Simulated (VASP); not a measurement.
A run of VASP 6.6.1:

INCAR

```
SYSTEM = SrTe
ALGO = Normal
EDIFF = 1E-6
ENCUT = 500
GGA = PE
GGA_COMPAT = .FALSE.
ISIF = 2
ISMEAR = -1
LASPH = .TRUE.
LCHARG = .FALSE.
LREAL = .FALSE.
LWAVE = .FALSE.
NBANDS = 15
NELM = 120
PREC = Accurate
SIGMA = 0.02
```

File KPOINTS:

```
k-points
0
G
  6 6 6
  0 0 0
```

POSCAR

```
SrTe
1.0
    0.0000000000      3.7248318017      3.7248318017
    3.6130868476      0.0000000000      3.7248318017
    3.6130868476      3.7248318017      0.0000000000
Sr Te
1 1
Direct
    0.0000000000      0.0000000000      0.0000000000
    0.2500000000      0.2500000000      0.2500000000
```

Potentials or basis: VASP PAW PBE potentials, release 64 (Sr_sv, Te).

Launch:

```sh
$ cat potpaw_PBE.64/Sr_sv/POTCAR potpaw_PBE.64/Te/POTCAR > POTCAR
$ mpirun -np 1 vasp_std > vasp.out
```

Hardware: 1 thread of Intel(R) Xeon(R) Platinum 8559C (Emerald Rapids), with other jobs on the host.

How long does it take, and how much memory?

Wall time 48 s on 1 thread of Intel(R) Xeon(R) Platinum 8559C (Emerald Rapids) (shared host), peak memory 0.25 GiB. Counts: scf iterations 14, k points 30.
